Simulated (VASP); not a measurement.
Fe: single point with PBE

Crystal: Fe.

```
CELL_PARAMETERS angstrom
0.00000 1.79197 1.79197
1.79197 0.00000 1.79197
1.79197 1.79197 0.00000
ATOMIC_POSITIONS crystal
Fe 0.00000 0.00000 0.00000
```

This cell differs from its parent crystal: volume scaled by 1.12.

- Program: VASP 6.6.1
- Task: single point
- Functional: PBE
- Potentials or basis: VASP PAW PBE potentials, release 64 (Fe)
- Cutoff: 520 eV
- k mesh: 26 × 26 × 26
- Occupations: fermi-dirac, width 0.1 eV
- Spin: no spin polarisation
- Dipole correction: no
- Further INCAR settings: ALGO = Normal; EDIFF = 1e-06; NBANDS = 10

```
Pressure               : -24.7 GPa
Band gap on the k mesh : zero (band 4 reaches 6.62 eV, above the bottom of band 5 at 4.85 eV)
```

Levels at points of the mesh, in eV from the Fermi level:
| k point | band 1 | band 2 | band 3 | band 4 | band 5 | band 6 | band 7 | band 8 |
| --- | --- | --- | --- | --- | --- | --- | --- | --- |
| (0.00, 0.00, 0.00) | -8.17 | -1.37 | -1.37 | -1.37 | -0.07 | -0.07 | 22.33 | 27.00 |
| (0.50, 0.00, 0.00) | -4.21 | -1.45 | -1.45 | 0.22 | 0.83 | 0.83 | 7.24 | 20.96 |
| (0.50, 0.50, 0.00) | -4.20 | -3.54 | 0.80 | 1.06 | 1.06 | 2.97 | 10.49 | 15.01 |

Run time: 40 s on 1 thread of Intel(R) Xeon(R) Platinum 8259CL CPU @ 2.50GHz (Skylake/Cascade Lake), on a shared host, peak memory 0.18 GiB.

Caveat: the run has no spin polarisation. Spin polarisation is off, so any magnetic state and its effect on volume and gap are missing.
